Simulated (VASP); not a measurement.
# Se (P3_121) in VASP: further runs, part 2 of 2

VASP 6.6.1. Earlier steps stand in the parts before.

## Step 4: Relaxation of cell and atoms, PBE, target pressure 10 GPa, at which the enthalpy is minimised

Input file INCAR:

```
  PREC = Accurate
  ENCUT = 600
  EDIFF = 1E-6
  ISMEAR = -1
  SIGMA = 0.05
  LREAL = False
  LASPH = True
  NELM = 60
  ALGO = Normal
  ISIF = 3
  LWAVE = False
  LCHARG = False
  GGA = PE
  IBRION = 2
  NSW = 60
  EDIFFG = -0.01
  PSTRESS = 100.0
```

Input file KPOINTS:

```
regular mesh
0
Gamma
  7 7 6
```

Input file POSCAR:

```
Se
1.0
    4.3662000000      0.0000000000      0.0000000000
   -2.1831000000      3.7812401180      0.0000000000
    0.0000000000      0.0000000000      4.9536000000
Se
3
Direct
    0.7746000000      0.7746000000      0.0000000000
    0.0000000000      0.2254000000      0.6666666667
    0.2254000000      0.0000000000      0.3333333333
```

The run is started by

```bash
cat potpaw_PBE.64/Se/POTCAR > POTCAR
mpirun -np 1 vasp_std > vasp.out
```

Run time: 2.9 min. Hardware: 1 thread of AMD EPYC 9R45 (Zen 5), shared host; peak memory 0.22 GiB.

Results (log left out):

```
Free energy                                                : -10.0517 eV
Relaxed volume                                             : 20.90 Å³/atom
Relaxed cell                                               : a = 3.749 Å, b = 3.749 Å, c = 5.152 Å, α = 90.00°, β = 90.00°, γ = 120.00°
Space group after relaxing (to 0.1 Å)                      : P3_121 (No. 152)
Energy change on relaxing (the run minimises the enthalpy) : +139.5 meV/atom
Ionic steps                                                : 13
Pressure after relaxing                                    : 10.0 GPa
Largest force after relaxing                               : 0.009 eV/Å
Band gap on the k mesh                                     : 0.66 eV (least direct gap 0.78 eV)
```

Forces on the atoms (eV/Å):
```
Se   0.004  0.008  0.000
Se   0.004 -0.008  0.000
Se  -0.009  0.000  0.000
```

The path:
```
step  energy change (eV)  largest force (eV/Å)  pressure (GPa)  volume (Å³)
   1              0.0000                0.4336            2.91        81.78
   2              0.6410                2.2210           16.71        68.31
   3              0.3569                1.6397           11.63        72.07
   4              0.3770                1.0272           12.27        67.25
   5              0.6556                0.4695           16.81        60.76
   6              0.2711                0.3835            4.50        66.35
   7              0.3747                0.0803            9.40        63.76
   8              0.3818                0.0618            9.53        63.47
   9              0.4126                0.0189            9.86        62.80
  10              0.4157                0.0162            9.89        62.75
  11              0.4144                0.0174            9.88        62.78
  12              0.4244                0.0029           10.21        62.62
  13              0.4185                0.0090           10.02        62.71
```

Final structure:
```cif
data_structure
_symmetry_space_group_name_H-M 'P 1'
_symmetry_Int_Tables_number 1
_cell_length_a 3.7491
_cell_length_b 3.7491
_cell_length_c 5.1515
_cell_angle_alpha 90.000
_cell_angle_beta 90.000
_cell_angle_gamma 120.000
_cell_volume 62.71
loop_
_atom_site_label
_atom_site_type_symbol
_atom_site_fract_x
_atom_site_fract_y
_atom_site_fract_z
_atom_site_occupancy
Se1 Se 0.72613 0.72613 0.00000 1
Se2 Se 0.00000 0.27387 0.66667 1
Se3 Se 0.27387 0.00000 0.33333 1
```

Levels at points of the mesh, in eV from the valence-band top:
```
           k point  band 6  band 7  band 8  band 9  band 10  band 11  band 12  band 13
(0.00, 0.00, 0.00)   -3.01   -1.90   -1.90   -0.93     1.48     1.48     2.38     6.32
(0.00, 0.00, 0.50)   -3.02   -1.43   -0.92   -0.92     0.66     0.83     0.83     4.89
```

Caveat: the cell is relaxed towards a set pressure, so the run minimises the enthalpy, not the energy; the volume moved by over 15 % at a fixed basis, so the end points are rough. A k mesh can miss the band edges.

## Step 5: Relaxation of cell and atoms, PBE, target pressure 20 GPa, at which the enthalpy is minimised

Input file INCAR:

```
SYSTEM = Se
PREC = Accurate
ENCUT = 600
EDIFF = 1E-6
ISMEAR = -1
SIGMA = 0.05
LREAL = .False.
LASPH = .True.
NELM = 80
ALGO = Normal
ISIF = 3
LWAVE = .False.
LCHARG = .False.
GGA = PE
IBRION = 2
NSW = 60
EDIFFG = -0.01
PSTRESS = 200.0
```

Input file KPOINTS:

```
Automatic mesh
0
Gamma
  7 7 6
  0 0 0
```

POSCAR is that of step 4.

The run is started by

```bash
cat potpaw_PBE.64/Se/POTCAR > POTCAR
mpirun -np 1 vasp_std > vasp.out
```

Wall time 3.7 min (1 thread of AMD EPYC 9R45 (Zen 5), shared host); peak memory 0.22 GiB.

The run converged. Its results:

```
Free energy                                                : -9.4982 eV
Relaxed volume                                             : 18.87 Å³/atom
Relaxed cell                                               : a = 3.566 Å, b = 3.566 Å, c = 5.139 Å, α = 90.00°, β = 90.00°, γ = 120.00°
Space group after relaxing (to 0.1 Å)                      : P3_121 (No. 152)
Energy change on relaxing (the run minimises the enthalpy) : +324.0 meV/atom
Ionic steps                                                : 16
Pressure after relaxing                                    : 20.0 GPa
Band gap on the k mesh                                     : 0.29 eV (least direct gap 0.50 eV)
```

The path:
```
step  energy change (eV)  largest force (eV/Å)  pressure (GPa)  volume (Å³)
   1              0.0000                0.4336            2.91        81.78
   2              4.5402                7.6719           70.30        51.96
   3              0.8487                2.7827           19.74        67.54
   4              0.9069                1.2534           22.10        60.07
   5              2.1143                0.1573           40.76        50.70
   6              1.3282                0.7174           28.87        55.38
   7              0.4612                0.3845            8.04        62.76
   8              0.7939                0.0646           18.02        58.59
   9              0.8466                0.0059           18.57        57.82
  10              0.9513                0.0537           19.54        56.78
  11              0.9740                0.0620           19.74        56.59
  12              0.9688                0.0603           19.69        56.63
  13              1.0053                0.0140           20.63        56.34
  14              0.9880                0.0359           20.19        56.48
  15              0.9793                0.0164           20.07        56.54
  16              0.9720                0.0009           19.97        56.60
```

Final structure:
```xyz
3
Lattice="3.5664 0.0000 0.0000 -1.7832 3.0886 0.0000 0.0000 0.0000 5.1385" Properties=species:S:1:pos:R:3 pbc="T T T"
Se    1.2687    2.1975    0.0000
Se    3.0519    0.8911    3.4257
Se    1.0289    0.0000    1.7128
```

Levels at points of the mesh, in eV from the valence-band top:
```tsv
k point	band 5	band 6	band 7	band 8	band 9	band 10	band 11	band 12	band 13
(0.00, 0.00, 0.00)	-2.83	-2.83	-2.00	-2.00	-1.31	1.58	1.58	2.73	6.06
(0.00, 0.00, 0.50)	-3.08	-3.08	-1.37	-0.71	-0.71	0.41	0.90	0.90	4.29
```

Caveat: the cell is relaxed towards a set pressure, so the run minimises the enthalpy, not the energy; the volume moved by over 15 % at a fixed basis, so the end points are rough. A k mesh can miss the band edges.

## Step 6: The runs side by side

| cell | gap on the mesh (eV) | pressure (GPa) | largest force (eV/Å) |
| --- | --- | --- | --- |
| relaxed to 2 GPa | 0.94 | 2.0 | 0.01 |
| relaxed to 5 GPa | 0.85 | 5.0 | 0.01 |
| relaxed to 10 GPa | 0.66 | 10.0 | 0.01 |
| relaxed to 20 GPa | 0.29 | 20.0 | - |

Alike in all rows: task relaxation of cell and atoms; level PBE; potentials or basis VASP PAW PBE potentials, release 64 (Se); no spin polarisation; k mesh 7 × 7 × 6; cutoff (eV) 600; smearing fermi-dirac 0.05 eV.

Caveats: the cell is relaxed towards a set pressure, so the run minimises the enthalpy, not the energy; the volume moved by over 15 % at a fixed basis, so the end points are rough (at least some runs).

Absolute energies hang on the potentials; compare differences alone.
